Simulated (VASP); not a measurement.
Here is a VASP 6.6.1 calculation.

The input INCAR:

```
  ALGO = Normal
  EDIFF = 1E-6
  ENCUT = 600
  GGA_COMPAT = False
  ISIF = 2
  ISMEAR = -1
  LASPH = True
  LCHARG = False
  LREAL = False
  LWAVE = False
  NBANDS = 16
  NELM = 120
  PREC = Accurate
  SIGMA = 0.05
```

KPOINTS

```
k-points
0
Gamma
  4 4 4
```

The input POSCAR:

```
TiRe
1.0
    3.1180000000      0.0000000000      0.0000000000
    0.0000000000      3.1180000000      0.0000000000
    0.0000000000      0.0000000000      3.1180000000
Ti Re
1 1
Direct
    0.5018350384      0.5011598909      0.5006986545
   -0.0004717217     -0.0002981656     -0.0001795984
```

Potentials or basis: VASP PAW LDA potentials, release 64 (Ti_sv, Re).

The run is started by

```console
$ cat potpaw_LDA.64/Ti_sv/POTCAR potpaw_LDA.64/Re/POTCAR > POTCAR
$ mpirun -np 1 vasp_std > vasp.out
```

Task: Predict the largest force.

Result: 0.095 eV/Å.

Task: What does it give for the pressure?

Result: -13.5 GPa.

Task: What does it give for the band gap on the k mesh?

Result: Zero (an odd number of electrons rules out a gap without spin polarisation).

Forces in eV/Å, atoms in the order of the input:
```
Ti  -0.076 -0.048 -0.029
Re   0.076  0.048  0.029
```

Caveat: the k points lie up to 0.50 Å⁻¹ apart, too coarse for converged energies and pressures of a metal; spin-orbit coupling is left out, which moves the levels of the heavy elements.

The LDA single point behind this (2 atoms in its input) took 37 s of wall time on one MPI rank of Intel Xeon (Emerald Rapids). The host was shared with other jobs.
